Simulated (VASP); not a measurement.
Write the native input for VASP 6.6.1 that does the following.

```yaml
Task: relaxation of cell and atoms
Functional: PBEsol
Potentials_or_basis: VASP PAW PBE potentials, release 64 (Be)
Cutoff: 600 eV
k_mesh: 24 × 24 × 12
Occupations: fermi-dirac, width 0.1 eV
Spin: no spin polarisation
Target_pressure: 21.2 GPa
Dipole_correction: no
Further_INCAR_settings: ALGO = Normal; EDIFF = 1e-06; IBRION = 2; EDIFFG = -0.002; NSW = 80; ISIF = 3
```

The structure of Be lies in POSCAR:

```
Be
1.0
    2.1519217805      0.0000000000      0.0000000000
   -1.0759608903      1.8636189289      0.0000000000
    0.0000000000      0.0000000000      3.4084818800
Be
2
Direct
    0.3333333333      0.6666666667      0.2500000000
    0.6666666667      0.3333333333      0.7500000000
```

One way to write it, as run:

INCAR

```
PREC = Accurate
ENCUT = 600
EDIFF = 1E-6
ISMEAR = -1
SIGMA = 0.1
LREAL = F
LASPH = T
NELM = 100
ALGO = Normal
ISIF = 3
LWAVE = F
LCHARG = F
GGA = PS
IBRION = 2
NSW = 80
EDIFFG = -0.002
PSTRESS = 212.0
```

KPOINTS

```
Automatic mesh
0
Gamma
  24 24 12
```

Potentials or basis: VASP PAW PBE potentials, release 64 (Be).

Command:

```bash
$ cat potpaw_PBE.64/Be/POTCAR > POTCAR
$ mpirun -np 1 vasp_std > vasp.out
```

Results of the run:

The relaxed volume is 6.86 Å³/atom, the relaxed cell is a = 2.154 Å, b = 2.154 Å, c = 3.413 Å, α = 90.00°, β = 90.00°, γ = 120.00° and the space group after relaxing (to 0.1 Å) is P6_3/mmc (No. 194). The energy change on relaxing (the run minimises the enthalpy) is -2.9 meV/atom. The ionic steps are 3. The pressure after relaxing is 21.2 GPa and the band gap on the k mesh is zero (bands 2 and 3 overlap by 2.22 eV).

Caveat: the cell is relaxed towards a set pressure, so the run minimises the enthalpy, not the energy; the PAW data sets were made with another functional, which shifts forces and pressure a little.

It took 61 s on 1 thread of Oxide Virtual Turin-like Processor, with other jobs on the host, peak memory 0.12 GiB.
